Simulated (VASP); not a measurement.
Here is a VASP 6.6.1 calculation.

INCAR

```
SYSTEM = CdS
PREC = Accurate
ENCUT = 600
EDIFF = 1E-8
ISMEAR = 0
SIGMA = 0.01
LREAL = .FALSE.
LASPH = .TRUE.
NELM = 100
ALGO = Normal
ISIF = 3
LWAVE = .FALSE.
LCHARG = .TRUE.
GGA = PS
IBRION = 6
NFREE = 2
POTIM = 0.015
NSW = 1
```

KPOINTS

```
Automatic mesh
0
G
  8 8 8
  0 0 0
```

File POSCAR:

```
CdS
1.0
    0.0000000000      2.7532400000      2.7532400000
    2.7532400000      0.0000000000      2.7532400000
    2.7532400000      2.7532400000      0.0000000000
Cd S
1 1
Direct
    0.0000000000      0.0000000000      0.0000000000
    0.5000000000      0.5000000000      0.5000000000
```

Potentials or basis: VASP PAW PBE potentials, release 64 (Cd, S).

The run is started by

```console
$ cat potpaw_PBE.64/Cd/POTCAR potpaw_PBE.64/S/POTCAR > POTCAR
$ mpirun -np 1 vasp_std > vasp.out
```

Problem. What does it give for the elastic constants C11, C12, C44?

Solution. 106, 44, 34 GPa.

Problem. Predict the Voigt bulk modulus.

Solution. 65 GPa.

Problem. What does it give for the highest phonon frequency at Γ, LO-TO splitting left out?

Solution. 106 cm⁻¹.

Clamped-ion elastic tensor (GPa):
```
106  44  44   0   0   0
 44 106  44   0   0   0
 44  44 106   0   0   0
  0   0   0  34   0   0
  0   0   0   0  34   0
  0   0   0   0   0  34
```

On the elastic constants: the cell is under a tension of 4.0 GPa (a pressure of −4.0 GPa), the mean of the first three numbers on the first "in kB" line of OUTCAR. With IBRION = 6, VASP's tables follow a convention in which the nine constants of the upper-left block (C11, C12, …, C33) lack the cell's pressure, while stability, moduli and sound speeds follow from the slopes of stress against strain, which include it. So 4.0 GPa was taken from those nine, and the others, such as C44, are unchanged. That makes C11 106 GPa in place of 110, and the Voigt bulk modulus 65 GPa in place of 69.

Caveat: the cell is under stress, which shifts elastic constants; the PAW data sets were made with another functional, which shifts forces and pressure a little.

Timing: the PBEsol elastic-constant run behind this (2 atoms in its input) took 12 min on one MPI rank of Intel Xeon Platinum 8259CL (Skylake/Cascade Lake). The host was shared, so the time is rough.
